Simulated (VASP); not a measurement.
# CsRe (F-43m) in VASP: further runs

CsRe is run at these levels: PBE; tasks: single point.

Program: VASP 6.6.1. These are calculated values, not measurements. Logs are shortened: lines on timing, memory, paths and dates and some standing lists are left out, and cuts for length are marked.

## 1. The cell of the first run

It takes space group F-43m (No. 216, cubic). Conventional cell: a = 8.935 Å, b = 8.935 Å, c = 8.935 Å, α = 90.00°, β = 90.00°, γ = 90.00°. Cs (site symmetry -43m) has 4 Re at 3.87 Å within 5.1 Å. Re (site symmetry -43m) has 4 Cs at 3.87 Å within 5.1 Å.

## 2. Single point, PBE

Input file INCAR:

```
PREC     = Accurate       # precision mode
ENCUT    = 600            # plane-wave cutoff, eV
EDIFF    = 1E-6           # SCF threshold, eV
ISMEAR   = 0              # smearing method
SIGMA    = 0.1            # smearing width, eV
LREAL    = False          # projectors in reciprocal space
LASPH    = True           # aspherical terms in the spheres
NELM     = 120            # most SCF steps
ALGO     = Normal         # electronic algorithm
ISIF     = 2              # what is computed and relaxed
LWAVE    = False          # write WAVECAR
LCHARG   = True           # write CHGCAR
GGA      = PE             # functional
LELF     = True           # ELF
LVHAR    = True         
NBANDS   = 15             # bands
GGA_COMPAT= False
```

Input file KPOINTS:

```
Automatic mesh
0
Gamma
  4 4 4
```

Input file POSCAR:

```
CsRe
1.0
    0.0000000000      4.4676533100      4.4676533100
    4.4676533100      0.0000000000      4.4676533100
    4.4676533100      4.4676533100      0.0000000000
Cs Re
1 1
Direct
    0.7500000000      0.7500000000      0.7500000000
    0.0000000000      0.0000000000      0.0000000000
```

Potentials or basis: VASP PAW PBE potentials, release 64 (Cs_sv, Re).

Started as:

```
$ cat potpaw_PBE.64/Cs_sv/POTCAR potpaw_PBE.64/Re/POTCAR > POTCAR
$ mpirun -np 1 vasp_std > vasp.out
```

OUTCAR:

```text
PREC = Accurate
   ENCUT = 600
   EDIFF = 1E-6
   ISMEAR = 0
   LREAL = False
   LASPH = True
   NELM = 120
   ISIF = 2
   GGA = PE

 ion  position               nearest neighbor table
   1  0.750  0.750  0.750-
   2  0.000  0.000  0.000-

  LATTYP: Found a face centered cubic cell.
 ALAT       =     8.9353066200

  Lattice vectors:

 A1 = (   0.0000000000,   4.4676533100,   4.4676533100)
 A2 = (   4.4676533100,   0.0000000000,   4.4676533100)
 A3 = (   4.4676533100,   4.4676533100,   0.0000000000)

Analysis of symmetry for initial positions (statically):
=====================================================================
 Subroutine PRICEL returns:
 Original cell was already a primitive cell.

 Routine SETGRP: Setting up the symmetry group for a
 face centered cubic supercell.

 Subroutine GETGRP returns: Found 24 space group operations
 (whereof 24 operations were pure point group operations)
 out of a pool of 48 trial point group operations.

The static configuration has the point symmetry T_d .

Analysis of symmetry for dynamics (positions and initial velocities):
=====================================================================
 Subroutine PRICEL returns:
 Original cell was already a primitive cell.

 Routine SETGRP: Setting up the symmetry group for a
 face centered cubic supercell.

 Subroutine GETGRP returns: Found 24 space group operations
 (whereof 24 operations were pure point group operations)
 out of a pool of 48 trial point group operations.

The dynamic configuration has the point symmetry T_d .

 Subroutine INISYM returns: Found 24 space group operations
 (whereof 24 operations are pure point group operations),
 and found     1 'primitive' translations

----------------------------------------------------------------------------------------

                                     Primitive cell

  volume of cell :     178.3481

  direct lattice vectors                    reciprocal lattice vectors
     0.000000000  4.467653310  4.467653310    -0.111915577  0.111915577  0.111915577
     4.467653310  0.000000000  4.467653310     0.111915577 -0.111915577  0.111915577
     4.467653310  4.467653310  0.000000000     0.111915577  0.111915577 -0.111915577

  length of vectors
     6.318215903  6.318215903  6.318215903     0.193843466  0.193843466  0.193843466

  position of ions in fractional coordinates (direct lattice)
     0.750000000  0.750000000  0.750000000
     0.000000000  0.000000000  0.000000000

  ion indices of the primitive-cell ions
   primitive index   ion index
                 1           1
                 2           2

----------------------------------------------------------------------------------------

 KPOINTS: Automatic mesh

Automatic generation of k-mesh.
 Grid dimensions read from file:
 generate k-points for:    4    4    4

 Generating k-lattice:

  Cartesian coordinates                     Fractional coordinates (reciprocal lattice)
    -0.027978894  0.027978894  0.027978894     0.250000000  0.000000000  0.000000000
     0.027978894 -0.027978894  0.027978894     0.000000000  0.250000000  0.000000000
     0.027978894  0.027978894 -0.027978894     0.000000000  0.000000000  0.250000000

  Length of vectors
     0.048460867  0.048460867  0.048460867

  Shift w.r.t. Gamma in fractional coordinates (k-lattice)
     0.000000000  0.000000000  0.000000000

 Subroutine IBZKPT returns following result:
 ===========================================

 Found      8 irreducible k-points:

 Following reciprocal coordinates:
            Coordinates               Weight
  0.000000  0.000000  0.000000      1.000000
  0.250000  0.000000  0.000000      8.000000
  0.500000  0.000000  0.000000      4.000000
  0.250000  0.250000  0.000000      6.000000
  0.500000  0.250000  0.000000     24.000000
 -0.250000  0.250000  0.000000     12.000000
  0.500000  0.500000  0.000000      3.000000
 -0.250000  0.500000  0.250000      6.000000
   k-points           NKPTS =      8   k-points in BZ     NKDIM =      8   number of bands    NBANDS=     15
   number of dos      NEDOS =    301   number of ions     NIONS =      2
   total plane-waves  NPLWV = 125000
   dimension x,y,z NGX =    50 NGY =   50 NGZ =   50
   dimension x,y,z NGXF=   100 NGYF=  100 NGZF=  100
   ions per type =               1   1
   NGX,Y,Z   is equivalent  to a cutoff of  13.16, 13.16, 13.16 a.u.
   NGXF,Y,Z  is equivalent  to a cutoff of  26.31, 26.31, 26.31 a.u.
 SYSTEM =  unknown system
   PREC   = accura    normal or accurate (medium, high low for compatibility)
   ISTART =      0    job   : 0-new  1-cont  2-samecut
   ICHARG =      2    charge: 1-file 2-atom 10-const
   ISPIN  =      1    spin polarized calculation?
   LNONCOLLINEAR =      F non collinear calculations
   LSORBIT =      F    spin-orbit coupling
   LASPH  =      T    aspherical Exc in radial PAW
   ENCUT  =  600.0 eV  44.10 Ry    6.64 a.u.  12.62 12.62 12.62*2*pi/ulx,y,z
   NELM   =    120;   NELMIN=  2; NELMDL= -5     # of ELM steps
   EDIFF  = 0.1E-05   stopping-criterion for ELM
   LREAL  =      F    real-space projection
   EDIFFG = 0.1E-04   stopping-criterion for IOM
   NSW    =      0    number of steps for IOM
   IBRION =     -1    ionic relax: 0-MD 1-quasi-New 2-CG
   NFREE  =      0    steps in history (QN), initial steepest desc. (CG)
   ISIF   =      2    stress and relaxation
   ISYM   =      2    0-nonsym 1-usesym 2-fastsym
   POTIM  = 0.5000    time-step for ionic-motion
   TEBEG  =    0.0;   TEEND  =   0.0 temperature during run
   PSTRESS=    0.0 pullay stress
   NELECT =      16.0000    total number of electrons
   NUPDOWN=      -1.0000    fix difference up-down
   EMIN   =  10.00;   EMAX   =-10.00  energy-range for DOS
   EFERMI =   0.00;   METHOD = LEGACY
   ISMEAR =     0;   SIGMA  =   0.10  broadening in eV -4-tet -1-fermi 0-gaus
   EFERMI_NEDOS =   21; number of points for ismear=-14 and -15
   IALGO  =     38    algorithm
   IMIX   =      4    mixing-type and parameters
     AMIX     =   0.40;   BMIX     =  1.00
     AMIX_MAG =   1.60;   BMIX_MAG =  1.00
  volume/ion in A,a.u.               =      89.17       601.78
  Fermi-wavevector in a.u.,A,eV,Ry     =   0.732867  1.384918  7.307615  0.537095
  Thomas-Fermi vector in A             =   1.825436
   LORBIT       =      0    0 simple, 1 ext, 2 COOP (PROOUT), +10 PAW based schemes
   GGA     = PE    functional components
   LHFCALC =     F    Hartree Fock is set to
   AEXX    =    0.0000 exact exchange contribution
   IVDW    =     0    specifies the selected vdW correction
   LEPSILON=     F    determine dielectric tensor
   LRPA    =     F    only Hartree local field effects (RPA)
 non-spin polarized calculation
 Gauss-broadening in eV      SIGMA  =   0.10
  energy-cutoff  :      600.00
  volume of cell :      178.35
 maximum number of plane-waves:      5982
   NGX = 25   NGY = 25   NGZ = 25

 number of electron      16.0000000 magnetization

 Free energy of the ion-electron system (eV)
  ---------------------------------------------------
  ext. energy  EPLUGINS =         0.00000000
  ---------------------------------------------------
  free energy    TOTEN  =        -4.57873405 eV

  energy without entropy =       -4.37080606  energy(sigma->0) =       -4.47477006

 E-fermi :  -1.0179     XC(G=0):  -5.3781

 val. band max:       -1.0183514390   @ k =   0.2500   0.2500   0.0000
 cond. band min:      -1.0052992237   @ k =   0.5000   0.0000   0.0000
 fundamental gap:      0.0130522153
 Fermi energy:        -1.0178704513

 k-point     1 :       0.0000    0.0000    0.0000
  band No.  band energies     occupation
      1     -23.2800      2.00000
      2     -10.1021      2.00000
      3     -10.1021      2.00000
      4     -10.1021      2.00000
      5      -3.0706      2.00000
      6      -1.0663      1.50685
      7      -1.0663      1.50685
      8      -0.9893      0.68663
      9      -0.9893      0.68663
     10      -0.9893      0.68663
     11       1.6396      0.00000
     12       1.6396      0.00000
     13       1.6396      0.00000
     14       2.8820      0.00000
     15       3.9883      0.00000

 k-point     2 :       0.2500    0.0000    0.0000
  band No.  band energies     occupation
      1     -23.2795      2.00000
      2     -10.1216      2.00000
      3     -10.1039      2.00000
      4     -10.1039      2.00000
      5      -2.8200      2.00000
      6      -1.0775      1.60079
      7      -1.0775      1.60079
      8      -1.0381      1.22569
      9      -0.9747      0.54168
     10      -0.9747      0.54168
     11       0.8467      0.00000
     12       1.7483      0.00000
     13       1.7483      0.00000
     14       3.8097      0.00000
     15       3.8942      0.00000

 k-point     3 :       0.5000    0.0000    0.0000
  band No.  band energies     occupation
      1     -23.2791      2.00000
      2     -10.1408      2.00000
      3     -10.1058      2.00000
      4     -10.1058      2.00000
      5      -2.5320      2.00000
      6      -1.0916      1.70299
      7      -1.0451      1.30033
      8      -1.0451      1.30033
      9      -1.0053      0.85889
     10      -1.0053      0.85889
     11       0.4365      0.00000
     12       1.8295      0.00000
     13       1.8295      0.00000
     14       3.7535      0.00000
     15       4.0165      0.00000
[... 55 lines left out ...]
 k-point     7 :       0.5000    0.5000    0.0000
  band No.  band energies     occupation
      1     -23.2788      2.00000
      2     -10.1436      2.00000
      3     -10.1119      2.00000
      4     -10.1119      2.00000
      5      -2.3269      2.00000
      6      -1.1629      1.95969
      7      -1.1165      1.83676
      8      -1.0030      0.83383
      9      -1.0030      0.83383
     10      -0.9689      0.48877
     11       0.3266      0.00000
     12       2.0665      0.00000
     13       2.0665      0.00000
     14       2.5023      0.00000
     15       3.8384      0.00000

 k-point     8 :      -0.2500    0.5000    0.2500
  band No.  band energies     occupation
      1     -23.2788      2.00000
      2     -10.1350      2.00000
      3     -10.1205      2.00000
      4     -10.1120      2.00000
      5      -2.3283      2.00000
      6      -1.1350      1.90242
      7      -1.1318      1.89300
      8      -1.0661      1.50466
      9      -0.9980      0.77867
     10      -0.9543      0.36901
     11       0.9798      0.00000
     12       1.0137      0.00000
     13       1.8442      0.00000
     14       2.8881      0.00000
     15       3.9826      0.00000

------------------------ aborting loop because EDIFF is reached ----------------------------------------

  FORCE on cell =-STRESS in cart. coord.  units (eV):
  Direction    XX          YY          ZZ          XY          YZ          ZX
  --------------------------------------------------------------------------------------
  -------------------------------------------------------------------------------------
  Total       -0.7053978     -0.7053978     -0.7053978      0.0000000      0.0000000      0.0000000
  in kB       -6.3368915     -6.3368915     -6.3368915      0.0000000      0.0000000      0.0000000
  external PRESSURE =      -6.3368915 kB  Pullay stress =       0.0000000 kB

 VOLUME and BASIS-vectors are now :
 -----------------------------------------------------------------------------
  energy-cutoff  :      600.00
  volume of cell :      178.35
      direct lattice vectors                 reciprocal lattice vectors
     0.000000000  4.467653310  4.467653310    -0.111915577  0.111915577  0.111915577
     4.467653310  0.000000000  4.467653310     0.111915577 -0.111915577  0.111915577
     4.467653310  4.467653310  0.000000000     0.111915577  0.111915577 -0.111915577

 POSITION                                       TOTAL-FORCE (eV/Angst)
 -----------------------------------------------------------------------------------
      6.70148      6.70148      6.70148         0.000000      0.000000      0.000000
      0.00000      0.00000      0.00000        -0.000000     -0.000000     -0.000000
 -----------------------------------------------------------------------------------
    total drift:                               -0.000000     -0.000000      0.000000

  FREE ENERGIE OF THE ION-ELECTRON SYSTEM (eV)
  ---------------------------------------------------
  free  energy   TOTEN  =        -4.5787340522 eV

  energy  without entropy=       -4.3708060581  energy(sigma->0) =       -4.47477006
```

It took 57 s on 1 thread of Intel Xeon 8481C, shared host; peak memory 0.35 GiB.

Results:

```yaml
Free_energy: -4.5787 eV
Pressure: -0.6 GPa
Band_gap_on_the_k_mesh: zero (bands 8 and 9 overlap by 0.04 eV)
```

Levels at points of the mesh, in eV from the Fermi level:
```csv
k point,band 4,band 5,band 6,band 7,band 8,band 9,band 10,band 11,band 12,band 13
"(0.00, 0.00, 0.00)",-9.08,-2.05,-0.05,-0.05,0.03,0.03,0.03,2.66,2.66,2.66
"(0.50, 0.00, 0.00)",-9.09,-1.51,-0.07,-0.03,-0.03,0.01,0.01,1.45,2.85,2.85
"(0.50, 0.50, 0.00)",-9.09,-1.31,-0.15,-0.10,0.01,0.01,0.05,1.34,3.08,3.08
```

Caveat: spin-orbit coupling is left out, which moves the levels of the heavy elements.

## 3. Single point, PBE, collinear spin

Input file INCAR:

```
SYSTEM = CsRe
PREC = Accurate
ENCUT = 600
EDIFF = 1E-6
ISMEAR = 0
SIGMA = 0.1
LREAL = .FALSE.
LASPH = .TRUE.
NELM = 200
ALGO = Normal
ISIF = 2
LWAVE = .FALSE.
LCHARG = .FALSE.
ISPIN = 2
MAGMOM = 0 1
LORBIT = 11
LMAXMIX = 4
GGA = PE
NBANDS = 19
GGA_COMPAT = .FALSE.
```

Input file KPOINTS:

```
Automatic mesh
0
G
  4 4 4
  0 0 0
```

POSCAR is that of step 2.

Potentials or basis: VASP PAW PBE potentials, release 64 (Cs_sv, Re).

Started as:

```
$ cat potpaw_PBE.64/Cs_sv/POTCAR potpaw_PBE.64/Re/POTCAR > POTCAR
$ mpirun -np 1 vasp_std > vasp.out
```

It took 2.1 min on 1 thread of Intel Xeon 8481C, shared host; peak memory 0.46 GiB.

Results (log left out):

- Free energy: -6.4791 eV
- Pressure: -0.5 GPa
- Band gap on the k mesh: zero (filled and empty bands overlap)
- Net moment: 4.02 μB per cell
- Site moments: Cs +0.01; Re +3.52 μB
- Valence electrons inside the program's atomic spheres: Cs 6.55; Re 5.36

Levels at points of the mesh, in eV from the Fermi level:
Spin up:
```tsv
k point	band 8	band 9	band 10	band 11	band 12	band 13
(0.00, 0.00, 0.00)	-1.95	-1.95	-1.95	1.34	1.34	1.34
(0.50, 0.00, 0.00)	-2.01	-1.97	-1.97	0.15	1.51	1.51
(0.50, 0.50, 0.00)	-1.97	-1.97	-1.96	0.05	1.72	1.72
```
Spin down:
```tsv
k point	band 3	band 4	band 5	band 6	band 7	band 8
(0.00, 0.00, 0.00)	-10.18	-10.18	-2.57	0.11	0.11	0.21
(0.50, 0.00, 0.00)	-10.19	-10.19	-1.90	0.05	0.13	0.13
(0.50, 0.50, 0.00)	-10.19	-10.19	-1.64	-0.10	-0.04	0.20
```

Caveat: spin-orbit coupling is left out, which moves the levels of the heavy elements.

The gap in the log of VASP goes by the Fermi energy; the results here count the filled bands.